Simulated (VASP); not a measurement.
GaSb: single point with PBE+D3(BJ)

The system is GaSb, a slab with vacuum.

```xyz
4
Lattice="4.3492 0.0000 0.0000 -2.1746 3.7665 0.0000 0.0000 0.0000 18.9103" Properties=species:S:1:pos:R:3 pbc="T T T"
Ga    0.0000    2.5110    5.3888
Ga   -2.8994    5.0220    8.7201
Sb    2.1746    1.2555    4.5000
Sb   -0.7249    3.7665    7.8289
```

This cell differs from its parent crystal: layers slid over each other, then relaxed in part.

* Program: VASP 6.6.1
* Task: single point
* Functional: PBE
* Dispersion: D3(BJ)
* Potentials or basis: VASP PAW PBE potentials, release 64 (Ga_d, Sb)
* Cutoff: 400 eV
* k mesh: 6 × 6 × 1
* Occupations: gaussian, width 0.05 eV
* Spin: no spin polarisation
* Dipole correction: yes
* Further INCAR settings: ALGO = Normal; EDIFF = 1e-06; NBANDS = 26; NELMDL = -8

* Largest force: 0.395 eV/Å
* Band gap on the k mesh: 0.30 eV (least direct gap 0.59 eV)
* Dispersion energy per atom: -0.231 eV

Forces in eV/Å, atoms in the order of the input:
```
Ga  -0.045 -0.195  0.011
Ga  -0.029  0.195  0.018
Sb  -0.164  0.314 -0.017
Sb   0.238 -0.315 -0.012
```

Levels at points of the mesh, in eV from the valence-band top:
| k point | band 14 | band 15 | band 16 | band 17 | band 18 | band 19 | band 20 | band 21 | band 22 | band 23 |
| --- | --- | --- | --- | --- | --- | --- | --- | --- | --- | --- |
| (0.00, 0.00, 0.00) | -1.93 | -0.77 | -0.64 | -0.04 | 0.00 | 0.79 | 0.97 | 2.09 | 3.19 | 3.42 |
| (0.50, 0.00, 0.00) | -5.86 | -2.33 | -1.77 | -1.38 | -1.06 | 0.79 | 1.16 | 1.91 | 3.30 | 4.94 |
| (0.00, 0.50, 0.00) | -5.54 | -2.18 | -1.95 | -1.42 | -0.90 | 0.30 | 1.50 | 1.94 | 3.59 | 4.79 |
| (0.50, 0.50, 0.00) | -5.63 | -2.69 | -2.00 | -1.28 | -0.47 | 0.72 | 1.30 | 1.92 | 2.71 | 4.96 |

Run time: 2.5 min on 1 thread of Intel Xeon 8481C (shared host), peak memory 0.35 GiB.

Caveat: the cell differs from its parent crystal (layers slid over each other, then relaxed in part); semilocal functionals underestimate gaps, and a narrow one can read as zero; spin-orbit coupling is left out, which moves the levels of the heavy elements.
